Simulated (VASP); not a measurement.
# Mg9O8 (a cell with a defect) in VASP: a series of runs

Runs on Mg9O8 (a cell with a defect). Level: PBE+D3(BJ). Tasks: single point.

Program: VASP 6.6.1. These are calculated values, not measurements. Logs are shortened: lines on timing, memory, paths and dates and some standing lists are left out, and cuts for length are marked.

### 1 The cell of the first run

The cell holds a defect, 17 atoms: a = 5.938 Å, b = 5.938 Å, c = 5.938 Å, α = 60.00°, β = 60.00°, γ = 60.00°.

### 2 Single point, PBE+D3(BJ)

Contents of INCAR:

```
SYSTEM = Mg9O8
  PREC = Accurate
  ENCUT = 520
  EDIFF = 1E-6
  ISMEAR = -1
  SIGMA = 0.05
  LREAL = .FALSE.
  LASPH = .TRUE.
  NELM = 120
  ALGO = Normal
  ISIF = 2
  LWAVE = .FALSE.
  LCHARG = .FALSE.
  GGA = PE
  IVDW = 12
  NBANDS = 47
  GGA_COMPAT = .FALSE.
```

Contents of KPOINTS:

```
Automatic mesh
0
G
  2 2 2
  0 0 0
```

Contents of POSCAR:

```
Mg9O8
1.0
    0.0000000000      4.1988000000      4.1988000000
    4.1988000000      0.0000000000      4.1988000000
    4.1988000000      4.1988000000      0.0000000000
Mg O
9 8
Direct
    0.0166033152     -0.0077310184     -0.0043583881
   -0.1467109650      0.0489909022      0.5488689626
    0.0166755978      0.4957234210     -0.0043985186
    0.0166619034      0.4957537868      0.4921084596
    0.5181161284      0.0033061827     -0.0245813089
    0.5180882633      0.0032959417      0.5032235401
    0.5230219348      0.4923924693     -0.0076980328
    0.5181180337      0.4754994284      0.5032294941
    0.2715659236      0.9095336763      0.4094365057
    0.2930740926      0.2635558969      0.2217232304
    0.2662223731      0.2446504954      0.7445802372
    0.2931141040      0.7217651472      0.2216789321
    0.2930643279      0.7218139707      0.7634696818
    0.7451586167      0.2607256835      0.2335514909
    0.7452237544      0.2606867438      0.7605986234
    0.7371371582      0.7544309088      0.2542977756
    0.7451590931      0.7336460417      0.7606335143
```

Potentials or basis: VASP PAW PBE potentials, release 64 (Mg, O).

Launch:

```
$ cat potpaw_PBE.64/Mg/POTCAR potpaw_PBE.64/O/POTCAR > POTCAR
$ mpirun -np 1 vasp_std > vasp.out
```

OUTCAR:

```text
SYSTEM = Mg9O8
   PREC = Accurate
   ENCUT = 520
   EDIFF = 1E-6
   ISMEAR = -1
   LREAL = .FALSE.
   LASPH = .TRUE.
   NELM = 120
   ISIF = 2
   GGA = PE
   IVDW = 12
 IVDW          = 12

 ion  position               nearest neighbor table
   1  0.017  0.992  0.996-  11 2.11  12 2.12  13 2.12  14 2.13  15 2.13  16 2.18   4 2.95   3 2.95
                             7 2.95   5 2.95   6 2.95   7 2.99   6 2.99   5 2.99   3 2.99   4 2.99
   2  0.853  0.049  0.549-  14 1.88  15 1.88  17 1.88   9 2.03   8 2.29   5 2.29   6 2.29   1 3.07
                             4 3.07   3 3.07   3 3.07   1 3.07   4 3.07
   3  0.017  0.496  0.996-  11 2.11  13 2.12  10 2.12  17 2.13  14 2.13  16 2.18   4 2.95   1 2.95
                             7 2.95   8 2.95   5 2.95   7 2.99   5 2.99   8 2.99   1 2.99   4 2.99
   4  0.017  0.496  0.492-  11 2.11  12 2.12  10 2.12  17 2.13  15 2.13  16 2.18   1 2.95   3 2.95
                             7 2.95   8 2.95   6 2.95   7 2.99   6 2.99   8 2.99   3 2.99   1 2.99
   5  0.518  0.003  0.975-  11 2.03  17 2.04  15 2.04  16 2.10  12 2.13  10 2.13   9 2.17   2 2.29
                             8 2.80   6 2.80   1 2.95   3 2.95   7 2.97   7 2.97   3 2.99   1 2.99
   6  0.518  0.003  0.503-  11 2.03  17 2.04  14 2.04  16 2.10  13 2.13  10 2.13   9 2.17   2 2.29
                             5 2.80   8 2.80   4 2.95   1 2.95   7 2.97   7 2.97   1 2.99   4 2.99
   7  0.523  0.492  0.992-  12 1.93  10 1.93  13 1.93  14 1.95  17 1.95  15 1.95   1 2.95   4 2.95
                             3 2.95   8 2.97   5 2.97   6 2.97   6 2.97   5 2.97   8 2.97   3 2.99
   8  0.518  0.475  0.503-  11 2.03  14 2.04  15 2.04  16 2.10  13 2.13  12 2.13   9 2.17   2 2.29
                             5 2.80   6 2.80   4 2.95   3 2.95   7 2.97   7 2.97   3 2.99   4 2.99
   9  0.272  0.910  0.409-  12 1.86  10 1.86  13 1.86   2 2.03   5 2.17   8 2.17   6 2.17  16 2.26
                             4 3.22   1 3.22   3 3.22   3 3.22   4 3.22   1 3.22   7 3.64   7 3.64
  10  0.293  0.264  0.222-   9 1.86   7 1.93   3 2.12   4 2.12   6 2.13   5 2.13
  11  0.266  0.245  0.745-   6 2.03   5 2.03   8 2.03   1 2.11   4 2.11   3 2.11
  12  0.293  0.722  0.222-   9 1.86   7 1.93   4 2.12   1 2.12   5 2.13   8 2.13
  13  0.293  0.722  0.763-   9 1.86   7 1.93   3 2.12   1 2.12   6 2.13   8 2.13
  14  0.745  0.261  0.234-   2 1.88   7 1.95   8 2.04   6 2.04   1 2.13   3 2.13
  15  0.745  0.261  0.761-   2 1.88   7 1.95   8 2.04   5 2.04   1 2.13   4 2.13
  16  0.737  0.754  0.254-   6 2.10   5 2.10   8 2.10   1 2.18   4 2.18   3 2.18   9 2.26
  17  0.745  0.734  0.761-   2 1.88   7 1.95   5 2.04   6 2.04   4 2.13   3 2.13

  LATTYP: Found a face centered cubic cell.
 ALAT       =     8.3976000000

  Lattice vectors:

 A1 = (   0.0000000000,   4.1988000000,   4.1988000000)
 A2 = (   4.1988000000,   0.0000000000,   4.1988000000)
 A3 = (   4.1988000000,   4.1988000000,   0.0000000000)

Analysis of symmetry for initial positions (statically):
=====================================================================
 Subroutine PRICEL returns:
 Original cell was already a primitive cell.

 Routine SETGRP: Setting up the symmetry group for a
 face centered cubic supercell.

 Subroutine GETGRP returns: Found  1 space group operations
 (whereof  1 operations were pure point group operations)
 out of a pool of 48 trial point group operations.

The static configuration has the point symmetry C_1 .

Analysis of symmetry for dynamics (positions and initial velocities):
=====================================================================
 Subroutine PRICEL returns:
 Original cell was already a primitive cell.

 Routine SETGRP: Setting up the symmetry group for a
 face centered cubic supercell.

 Subroutine GETGRP returns: Found  1 space group operations
 (whereof  1 operations were pure point group operations)
 out of a pool of 48 trial point group operations.

The dynamic configuration has the point symmetry C_1 .

 Subroutine INISYM returns: Found  1 space group operations
 (whereof  1 operations are pure point group operations),
 and found     1 'primitive' translations

----------------------------------------------------------------------------------------

                                     Primitive cell

  volume of cell :     148.0490

  direct lattice vectors                    reciprocal lattice vectors
     0.000000000  4.198800000  4.198800000    -0.119081642  0.119081642  0.119081642
     4.198800000  0.000000000  4.198800000     0.119081642 -0.119081642  0.119081642
     4.198800000  4.198800000  0.000000000     0.119081642  0.119081642 -0.119081642

  length of vectors
     5.937999906  5.937999906  5.937999906     0.206255455  0.206255455  0.206255455

[... 50 lines left out ...]
    -0.059540821  0.059540821  0.059540821     0.500000000  0.000000000  0.000000000
     0.059540821 -0.059540821  0.059540821     0.000000000  0.500000000  0.000000000
     0.059540821  0.059540821 -0.059540821     0.000000000  0.000000000  0.500000000

  Length of vectors
     0.103127727  0.103127727  0.103127727

  Shift w.r.t. Gamma in fractional coordinates (k-lattice)
     0.000000000  0.000000000  0.000000000

 Subroutine IBZKPT returns following result:
 ===========================================

 Found      8 irreducible k-points:

 Following reciprocal coordinates:
            Coordinates               Weight
  0.000000  0.000000  0.000000      1.000000
  0.500000  0.000000  0.000000      1.000000
  0.000000  0.500000  0.000000      1.000000
  0.000000  0.000000  0.500000      1.000000
  0.500000  0.500000  0.500000      1.000000
  0.500000  0.500000  0.000000      1.000000
  0.000000  0.500000  0.500000      1.000000
  0.500000  0.000000  0.500000      1.000000
   k-points           NKPTS =      8   k-points in BZ     NKDIM =      8   number of bands    NBANDS=     47
   number of dos      NEDOS =    301   number of ions     NIONS =     17
   total plane-waves  NPLWV = 110592
   dimension x,y,z NGX =    48 NGY =   48 NGZ =   48
   dimension x,y,z NGXF=    96 NGYF=   96 NGZF=   96
   ions per type =               9   8
   NGX,Y,Z   is equivalent  to a cutoff of  13.44, 13.44, 13.44 a.u.
   NGXF,Y,Z  is equivalent  to a cutoff of  26.88, 26.88, 26.88 a.u.
 SYSTEM =  Mg9O8
   PREC   = accura    normal or accurate (medium, high low for compatibility)
   ISTART =      0    job   : 0-new  1-cont  2-samecut
   ICHARG =      2    charge: 1-file 2-atom 10-const
   ISPIN  =      1    spin polarized calculation?
   LNONCOLLINEAR =      F non collinear calculations
   LSORBIT =      F    spin-orbit coupling
   LASPH  =      T    aspherical Exc in radial PAW
   ENCUT  =  520.0 eV  38.22 Ry    6.18 a.u.  11.04 11.04 11.04*2*pi/ulx,y,z
   NELM   =    120;   NELMIN=  2; NELMDL= -5     # of ELM steps
   EDIFF  = 0.1E-05   stopping-criterion for ELM
   LREAL  =      F    real-space projection
   EDIFFG = 0.1E-04   stopping-criterion for IOM
   NSW    =      0    number of steps for IOM
   IBRION =     -1    ionic relax: 0-MD 1-quasi-New 2-CG
   NFREE  =      0    steps in history (QN), initial steepest desc. (CG)
   ISIF   =      2    stress and relaxation
   ISYM   =      2    0-nonsym 1-usesym 2-fastsym
   POTIM  = 0.5000    time-step for ionic-motion
   TEBEG  =    0.0;   TEEND  =   0.0 temperature during run
   PSTRESS=    0.0 pullay stress
   NELECT =      66.0000    total number of electrons
   NUPDOWN=      -1.0000    fix difference up-down
   EMIN   =  10.00;   EMAX   =-10.00  energy-range for DOS
   EFERMI =   0.00;   METHOD = LEGACY
   ISMEAR =    -1;   SIGMA  =   0.05  broadening in eV -4-tet -1-fermi 0-gaus
   EFERMI_NEDOS =   21; number of points for ismear=-14 and -15
   IALGO  =     38    algorithm
   IMIX   =      4    mixing-type and parameters
     AMIX     =   0.40;   BMIX     =  1.00
     AMIX_MAG =   1.60;   BMIX_MAG =  1.00
  volume/ion in A,a.u.               =       8.71        58.77
  Fermi-wavevector in a.u.,A,eV,Ry     =   1.250607  2.363305 21.279765  1.564019
  Thomas-Fermi vector in A             =   2.384594
   LORBIT       =      0    0 simple, 1 ext, 2 COOP (PROOUT), +10 PAW based schemes
   GGA     = PE    functional components
   LHFCALC =     F    Hartree Fock is set to
   AEXX    =    0.0000 exact exchange contribution
   IVDW    =    12    specifies the selected vdW correction
   LEPSILON=     F    determine dielectric tensor
   LRPA    =     F    only Hartree local field effects (RPA)
 non-spin polarized calculation
  energy-cutoff  :      520.00
  volume of cell :      148.05
 maximum number of plane-waves:      3996
 NGX is ok and might be reduce to    48

 number of electron      65.9999996 magnetization

 Free energy of the ion-electron system (eV)
  ---------------------------------------------------
  ext. energy  EPLUGINS =         0.00000000
  ---------------------------------------------------
  free energy    TOTEN  =       -81.52100444 eV

  energy without entropy =      -81.51022318  energy(sigma->0) =      -81.51561381

 E-fermi :  10.1874     XC(G=0): -11.4722

 val. band max:       10.0158771313   @ k =   0.5000   0.5000   0.0000
 cond. band min:      10.3584464520   @ k =   0.0000   0.5000   0.0000
 fundamental gap:      0.3425693207
 Fermi energy:        10.1874043871

 k-point     1 :       0.0000    0.0000    0.0000
  band No.  band energies     occupation
      1     -13.7521      2.00000
      2     -12.5931      2.00000
      3     -12.3314      2.00000
      4     -12.3308      2.00000
      5     -12.3184      2.00000
      6     -12.1770      2.00000
[... 373 lines left out ...]
     44      15.1521      0.00000
     45      15.2958      0.00000
 [bands above 45 left out]

------------------------ aborting loop because EDIFF is reached ----------------------------------------

 Edisp (eV)   -5.71396

 E8    (eV) :    -2.2674

  FORCE on cell =-STRESS in cart. coord.  units (eV):
  Direction    XX          YY          ZZ          XY          YZ          ZX
  --------------------------------------------------------------------------------------
  -------------------------------------------------------------------------------------
  Total      36.10995    36.09943    36.09585    -4.80486     4.80133    -4.80414
  in kB     390.77959   390.66581   390.62706   -51.99786    51.95972   -51.99009
  external pressure =      390.69 kB  Pullay stress =        0.00 kB

 VOLUME and BASIS-vectors are now :
 -----------------------------------------------------------------------------
  energy-cutoff  :      520.00
  volume of cell :      148.05
      direct lattice vectors                 reciprocal lattice vectors
     0.000000000  4.198800000  4.198800000    -0.119081642  0.119081642  0.119081642
     4.198800000  0.000000000  4.198800000     0.119081642 -0.119081642  0.119081642
     4.198800000  4.198800000  0.000000000     0.119081642  0.119081642 -0.119081642

 POSITION                                       TOTAL-FORCE (eV/Angst)
 -----------------------------------------------------------------------------------
      8.34684      4.25021      4.23605        -0.014893      0.013646      0.002981
      2.51029      5.88738      3.78849        -0.080491      0.080339      0.078625
      6.26178      4.25035      2.15146        -0.003072      0.011389      0.010801
      4.14784      2.13623      2.15153        -0.013279      0.002921      0.011440
      4.10947      6.27105      2.18935         0.005004     -0.014647     -0.005479
      2.12677      4.28828      2.18919         0.015995     -0.005574     -0.005560
[... 9 lines left out ...]
      4.23545      4.16284      6.26280         0.023362     -0.027627     -0.029278
      6.27418      6.32252      6.20921         0.011484     -0.010424      0.003342
 -----------------------------------------------------------------------------------
    total drift:                               -0.000045      0.000103      0.000161

  FREE ENERGIE OF THE ION-ELECTRON SYSTEM (eV)
  ---------------------------------------------------
  free  energy   TOTEN  =       -87.2349627616 eV

  energy  without entropy=      -87.2241815046  energy(sigma->0) =      -87.22957213
```

Wall time 2.2 min (1 thread of Intel Xeon 8481C, shared host); peak memory 0.33 GiB.

Results:

```yaml
Free_energy: -87.2350 eV
Pressure: 39.1 GPa
Largest_force: 0.138 eV/Å
Band_gap_on_the_k_mesh: 0.34 eV
Dispersion_energy_per_atom: -0.336 eV
```

Forces in eV/Å, atoms in the order of the input:
```
Mg  -0.015  0.014  0.003
Mg  -0.080  0.080  0.079
Mg  -0.003  0.011  0.011
Mg  -0.013  0.003  0.011
Mg   0.005 -0.015 -0.005
Mg   0.016 -0.006 -0.006
Mg  -0.002  0.003  0.003
Mg   0.006 -0.007 -0.014
Mg   0.071 -0.069 -0.070
O   -0.005  0.005  0.019
O   -0.001  0.003  0.004
O   -0.019  0.006  0.006
O   -0.005  0.019  0.005
O    0.012  0.002 -0.010
O   -0.001 -0.012 -0.011
O    0.023 -0.028 -0.029
O    0.011 -0.010  0.003
```

Stress tensor (GPa, compression positive):
```
39.08 -5.20 -5.20
-5.20 39.07  5.20
-5.20  5.20 39.06
```

Levels at points of the mesh, in eV from the valence-band top:
| k point | band 30 | band 31 | band 32 | band 33 | band 34 | band 35 | band 36 | band 37 |
| --- | --- | --- | --- | --- | --- | --- | --- | --- |
| (0.00, 0.00, 0.00) | -6.40 | -6.40 | -6.15 | -2.10 | 0.53 | 1.00 | 1.00 | 1.02 |
| (0.50, 0.00, 0.00) | -6.95 | -6.59 | -6.59 | -0.14 | 0.55 | 2.05 | 2.05 | 2.28 |
| (0.00, 0.50, 0.00) | -6.55 | -6.49 | -6.36 | -0.46 | 0.34 | 1.45 | 2.07 | 2.31 |
| (0.00, 0.00, 0.50) | -6.55 | -6.49 | -6.36 | -0.46 | 0.34 | 1.45 | 2.07 | 2.31 |
| (0.50, 0.50, 0.50) | -6.55 | -6.49 | -6.36 | -0.46 | 0.34 | 1.45 | 2.07 | 2.31 |
| (0.50, 0.50, 0.00) | -6.78 | -6.72 | -6.61 | 0.00 | 1.19 | 2.00 | 2.17 | 2.59 |
| (0.00, 0.50, 0.50) | -6.78 | -6.72 | -6.61 | 0.00 | 1.19 | 2.00 | 2.17 | 2.59 |
| (0.50, 0.00, 0.50) | -6.78 | -6.72 | -6.61 | 0.00 | 1.19 | 2.00 | 2.17 | 2.59 |

Caveat: the k points lie up to 0.65 Å⁻¹ apart.

(Part 1 of 2 ends here.)

The gap in the log of VASP goes by the Fermi energy; the results here count the filled bands.